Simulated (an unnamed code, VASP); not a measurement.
## PbS in VASP and in the unnamed code

```xyz
4
Lattice="2.0375 -5.8690 0.0000 2.0375 5.8690 0.0000 0.0000 0.0000 4.1920" Properties=species:S:1:pos:R:3 pbc="T T T"
Pb    2.0375    4.3364    1.0480
Pb    2.0375   -4.3364    3.1440
S     2.0375    1.7044    1.0480
S     2.0375   -1.7044    3.1440
```

Alike in both runs: task single point; functional r2SCAN; dispersion D3(BJ); k mesh 7 × 7 × 6; occupations fermi-dirac, width 0.05 eV; no spin polarisation.

|  | VASP | unnamed code |
| --- | --- | --- |
| version | VASP 6.6.1 | unnamed code |
| potentials or method | VASP PAW PBE potentials, release 64 (Pb_d, S) | unnamed-code PAW |
| plane-wave cutoff (eV) | 520 | 500 |
| valence electrons in the cell | 40 | 40 |

|  | VASP | unnamed code | unnamed code less VASP |
| --- | --- | --- | --- |
| gap on the k mesh at the Fermi level (eV) | 1.38 | 1.38 | +0.002 |
| least direct gap on the mesh (eV) | 1.75 | 1.75 | -0.005 |
| pressure (GPa) | 2.8 | 2.8 | -0.02 |
| traceless stress, the component that is largest in VASP (GPa) | -0.19 | -0.18 | +0.013 |
| rms of the force components (eV/Å) | 0.193 | 0.190 | -0.0033 |

VASP's potentials were made for PBE, not for r2SCAN. Atom by atom the forces differ by 0.004 eV/Å (rms over components).

Spin-orbit coupling is off throughout. Noted on the unnamed code's run: odd divisions of the mesh miss points on the zone boundary, where band edges often lie, so the gap on the mesh can be too wide.

Run times:

- unnamed code: 13 s of wall time on 2 threads of an Arm Neoverse V2, started by `dft run input.yaml --threads 2 --pin off --max-ram 5120MiB --backend cpu --events-out ev --progress --plain --runs-dir out`.

Each run was timed once on a host shared with other jobs, which can slow it. A run may also have computed things that aren't shown. The unnamed code was a development build.
